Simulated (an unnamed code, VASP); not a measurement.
**Co in VASP and in the unnamed code**

INCAR

```
PREC     = Accurate       # precision mode
ENCUT    = 520            # plane-wave cutoff, eV
EDIFF    = 1E-6           # SCF threshold, eV
ISMEAR   = 1              # smearing method
SIGMA    = 0.1            # smearing width, eV
LREAL    = False          # projectors in reciprocal space
LASPH    = True           # aspherical terms in the spheres
NELM     = 150            # most SCF steps
ALGO     = Normal         # electronic algorithm
ISIF     = 2              # what is computed and relaxed
LWAVE    = False          # write WAVECAR
LCHARG   = True           # write CHGCAR
ISPIN    = 2              # spin polarisation
MAGMOM   = 1.558 1.558    # initial moments
LORBIT   = 11             # projections on sites
LMAXMIX  = 4              # l up to which the mixer works
LELF     = True           # ELF
LVHAR    = True         
NBANDS   = 20             # bands
```

KPOINTS

```
Automatic mesh
0
Gamma
  15 15 8
```

POSCAR

```
Co
1.0
    2.4273810165      0.0000000000      0.0000000000
   -1.2136905082      2.1021736250      0.0000000000
    0.0000000000      0.0000000000      3.9230481332
Co
2
Direct
    0.3333333333      0.6666666667      0.2500000000
    0.6666666667      0.3333333333      0.7500000000
```

Input for the unnamed code:

```yaml
crystal:
  lattice:
    - [2.4273810165, 0.0, 0.0]
    - [-1.2136905082, 2.102173625, 0.0]
    - [0.0, 0.0, 3.9230481332]
  atoms:
    - { symbol: Co, position: [0.3333333333, 0.6666666667, 0.25], spin: 1.558 }
    - { symbol: Co, position: [0.6666666667, 0.3333333333, 0.75], spin: 1.558 }
hamiltonian:
  xc: lda
  pseudopotentials:
    kind: paw
    paw:
      Co: "pseudopotentials/Co.paw"
basis:
  ecutwfc: 420
  fft_grid_basis: typed
kpoints:
  mp_grid: { grid: [15, 15, 8], shift: [0, 0, 0] }
magnetization:
  spin_polarized: true
scf:
  occupations: { method: methfessel_paxton, width: 0.1 }
  lower_state_search: "off"
output:
  stress: true
```

Alike in both runs: task single point; functional LDA; k mesh 15 × 15 × 8; occupations methfessel-paxton of order 1, width 0.1 eV; collinear spin.

|  | VASP | unnamed code |
| --- | --- | --- |
| version | VASP 6.6.1 | unnamed code |
| potentials or method | VASP PAW LDA potentials, release 64 (Co), cutoff 520 eV | plane waves (420 eV) with PAW, scalar-relativistic |
| valence electrons in the cell | 18 | 34 |

|  | VASP | unnamed code | unnamed code less VASP |
| --- | --- | --- | --- |
| pressure (GPa) | -1.0 | 0.3 | +1.26 |
| traceless stress, the component that is largest in VASP (GPa) | -0.67 | -0.72 | -0.046 |
| net moment per atom (μB) | 1.50 | 1.53 | +0.029 |
| size of the moment on the site where the two differ most (μB) | 1.49 | 1.57 | +0.080 |

LDA's correlation is that of Perdew and Zunger in VASP and of Perdew and Wang (1992) in the unnamed code. Site moments also hang on the region over which each program counts them. VASP's potentials hold 18 valence electrons a cell and the unnamed code's 34, so a difference there can come from the potentials and not from the codes. The unnamed code's warnings: stability check not made.

How long it took:

- unnamed code: 5.3 s of wall time on 2 threads of an Arm Neoverse V1, started by `dft run input.yaml --threads 2 --pin off --max-ram 5120MiB --backend cpu --events-out ev --progress --plain --runs-dir out`.

Each time is that of a single run on a shared host, so it is rough. A time includes anything else that the run computed. The unnamed code was a development build.
